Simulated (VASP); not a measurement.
Wanted: the native input for a VASP 6.6.1 run.

```
Task                   : relaxation of cell and atoms
Functional             : PBE
Potentials or basis    : VASP PAW PBE potentials, release 64 (B, N)
Cutoff                 : 600 eV
k mesh                 : 16 × 16 × 16
Occupations            : gaussian, width 0.02 eV
Spin                   : no spin polarisation
Dipole correction      : no
Further INCAR settings : ALGO = Normal; EDIFF = 1e-07; IBRION = 2; EDIFFG = -0.002; NSW = 100; ISIF = 3
```

The structure of BN lies in POSCAR:

```
BN
1.0
    0.0000000000      1.8075000000      1.8075000000
    1.8075000000      0.0000000000      1.8075000000
    1.8075000000      1.8075000000      0.0000000000
B N
1 1
Direct
    0.0000000000      0.0000000000      0.0000000000
    0.2500000000      0.2500000000      0.2500000000
```

One way to write it, as run:

INCAR

```
SYSTEM = BN
  ALGO = Normal
  EDIFF = 1E-7
  EDIFFG = -0.002
  ENCUT = 600
  GGA = PE
  GGA_COMPAT = .False.
  IBRION = 2
  ISIF = 3
  ISMEAR = 0
  LASPH = .True.
  LCHARG = .False.
  LREAL = .False.
  LWAVE = .False.
  NELM = 120
  NELMIN = 4
  NSW = 100
  PREC = Accurate
  SIGMA = 0.02
```

KPOINTS

```
k-points
0
Gamma
  16 16 16
  0 0 0
```

Potentials or basis: VASP PAW PBE potentials, release 64 (B, N).

Launch:

```sh
$ cat potpaw_PBE.64/B/POTCAR potpaw_PBE.64/N/POTCAR > POTCAR
$ mpirun -np 1 vasp_std > vasp.out
```

Results of the run:

```
Relaxed volume                        : 5.95 Å³/atom
Relaxed cell                          : a = 2.563 Å, b = 2.563 Å, c = 2.563 Å, α = 60.00°, β = 60.00°, γ = 60.00°
Space group after relaxing (to 0.1 Å) : F-43m (No. 216)
Energy gained by relaxing             : 0.4 meV/atom
Ionic steps                           : 3
Pressure after relaxing               : 0.0 GPa
Band gap on the k mesh                : 4.45 eV (least direct gap 8.78 eV)
```

Run time: 25 s on 1 thread of Intel Xeon 8481C (shared host), peak memory 0.13 GiB.
